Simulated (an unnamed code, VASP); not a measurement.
Two plane-wave programs on KSr

INCAR

```
SYSTEM = KSr
ALGO = Fast
EDIFF = 1E-6
EDIFFG = -0.04
ENCUT = 600
GGA = PE
IBRION = 2
ISIF = 3
ISMEAR = 0
LASPH = .TRUE.
LCHARG = .FALSE.
LREAL = .FALSE.
LWAVE = .FALSE.
NELM = 80
NSW = 90
PREC = Accurate
SIGMA = 0.1
```

KPOINTS

```
k-points
0
G
  6 6 2
  0 0 0
```

Contents of POSCAR:

```
KSr
1.0
    4.7886092938      0.0000000000      0.0000000000
   -2.3943046468      4.1470572972      0.0000000000
    0.0000000000      0.0000000000      7.6687926476
K Sr
2 2
Direct
    0.3333333333      0.6666666667      0.0000000000
    0.6666666667      0.3333333333      0.5000000000
    0.3333333333      0.6666666667      0.3821000000
    0.6666666667      0.3333333333      0.8821000000
```

Input for the unnamed code:

```yaml
crystal:
  lattice:
    - [4.7886092938, 0.0, 0.0]
    - [-2.3943046468, 4.1470572972, 0.0]
    - [0.0, 0.0, 7.6687926476]
  atoms:
    - { symbol: K, position: [0.3333333333, 0.6666666667, 0.0] }
    - { symbol: K, position: [0.6666666667, 0.3333333333, 0.5] }
    - { symbol: Sr, position: [0.3333333333, 0.6666666667, 0.3821] }
    - { symbol: Sr, position: [0.6666666667, 0.3333333333, 0.8821] }
basis:
  ecutwfc: 420
kpoints:
  mp_grid: { grid: [6, 6, 2] }
hamiltonian:
  xc: pbe
scf:
  occupations: { method: gaussian, width: 0.1 }
  lower_state_search: "off"
output:
  forces: true
  stress: true
  eigenvalues: true
relax:
  adjacent_minimum: "off"
  f_tol: 0.04
  max_steps: 70
  cell: { stress_tol: 0.4 }
```

Alike in both runs: task relaxation of cell and atoms; functional PBE; k mesh 6 × 6 × 2; occupations gaussian, width 0.1 eV; no spin polarisation.

```csv
,VASP,unnamed code
version,VASP 6.6.1,unnamed code
potentials or method,"VASP PAW PBE potentials, release 64 (K_sv, Sr_sv), cutoff 600 eV","scalar-relativistic, plane waves, PAW"
valence electrons in the cell,38,38
```

VASP gave:

* gap on the k mesh at the Fermi level, each at its own relaxed structure (eV): none
* relaxed volume (Å³/atom): 111.91
* relaxed cell length with the largest relative difference (Å): 11.139

Question: Estimate the unnamed code's values.

Answer: gap on the k mesh at the Fermi level, each at its own relaxed structure (eV): none; relaxed volume (Å³/atom): 64.43; relaxed cell length with the largest relative difference (Å): 16.130.

A gap of «none» marks a metal or a gap that the smearing closes. One of these differences is far larger than is usual between the two programs; its cause wasn't traced.

The k mesh is coarse, so the values compare programs but aren't converged. Noted on VASP's run: the volume moved by over 15 %.

Cost of the runs:

- unnamed code: 174 s of wall time on 1 thread of an Arm Neoverse V1, started by `dft run input.yaml --threads 1 --pin off --max-ram 2560MiB --backend cpu --events-out ev --progress --plain --runs-dir out`.

Each time is that of a single run on a shared host, so it is rough. The unnamed code's time covers its whole relaxation, of 34 steps. The unnamed code was a development build. These times show the scale of the cost.
